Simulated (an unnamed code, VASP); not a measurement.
# BeRhS3 in VASP and in the unnamed code

```
Be Rh S
1.0
     5.14673    0.00000    0.00000
    -2.57336    4.45720    0.00000
     0.00000    0.00000    4.25362
Be Rh S
1 1 3
Direct
  0.00000 0.00000 0.50000
  0.00000 0.00000 0.00000
  0.50000 0.00000 0.00000
  0.00000 0.50000 0.00000
  0.50000 0.50000 0.00000
```

Alike in both runs: task relaxation of cell and atoms; functional PBE; k mesh 12 × 12 × 10; occupations gaussian, width 0.1 eV; no spin polarisation.

|  | VASP | unnamed code |
| --- | --- | --- |
| version | VASP 6.6.1 | unnamed code |
| potentials or method | VASP PAW PBE potentials, release 64 (Be, Rh_pv, S) | scalar-relativistic, plane waves, PAW |
| plane-wave cutoff (eV) | 600 | 420 |
| valence electrons in the cell | 35 | 37 |

|  | VASP | unnamed code | unnamed code less VASP |
| --- | --- | --- | --- |
| gap on the k mesh at the Fermi level, each at its own relaxed structure (eV) | none | none | - |
| relaxed volume (Å³/atom) | 19.47 | 19.48 | +0.018 |
| relaxed length of the cell vector where the two differ most in proportion (Å) | 5.135 | 5.138 | +0.0027 |

A gap of «none» marks a metal or a gap that the smearing closes. VASP's potentials hold 35 valence electrons a cell and the unnamed code's 37, so a difference there can come from the potentials and not from the codes.

Run times:

|  | VASP | unnamed code |
| --- | --- | --- |
| wall time | not given | 54 s |
| run on | 1 core | 1 thread |
| processor | AMD EPYC 7R13 (Zen 3) | Arm Neoverse V2 |
| launch command | `mpirun -np 1 vasp_std > vasp.out` | `dft run input.yaml --threads 1 --pin off --max-ram 2560MiB --backend cpu --events-out ev --progress --plain --runs-dir out` |

Each time is that of a single run on a shared host, so it is rough. The unnamed code's time covers its whole relaxation, of 4 steps. The unnamed code was a development build. These times show the scale of the cost.
